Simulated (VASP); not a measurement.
S, 1 atom in the cell. Symmetry: Fm-3m, No. 225, cubic system. Conventional cell: a = 3.989 Å, b = 3.989 Å, c = 3.989 Å, α = 90.00°, β = 90.00°, γ = 90.00°. S (site symmetry m-3m) has 12 S at 2.82 Å within 3.7 Å. This isn't the form of S at room conditions, which is orthorhombic, of S8 rings.

```yaml
Program: VASP 6.6.1
Task: vibrations by perturbation theory
Functional: LDA
Potentials_or_basis: VASP PAW LDA potentials, release 64 (S)
Cutoff: 520 eV
k_mesh: 14 × 14 × 14
Occupations: methfessel-paxton, width 0.05 eV
Spin: no spin polarisation
Dipole_correction: no
Further_INCAR_settings: ALGO = Normal; EDIFF = 1e-08; NBANDS = 9; IBRION = 8; NSW = 1
```

Potentials or basis: VASP PAW LDA potentials, release 64 (S).

Command:

```console
$ cat potpaw_LDA.64/S/POTCAR > POTCAR
$ mpirun -np 1 vasp_std > vasp.out
```

Hardware: 1 thread of Intel(R) Xeon(R) Platinum 8259CL CPU @ 2.50GHz (Skylake/Cascade Lake), on a shared host.

**Question.** How long does it take, and how much memory?

**Answer.** Run time: 33 s on 1 thread of Intel(R) Xeon(R) Platinum 8259CL CPU @ 2.50GHz (Skylake/Cascade Lake), with other jobs on the host, peak memory 0.18 GiB. Counts: scf iterations 21, k points 104.
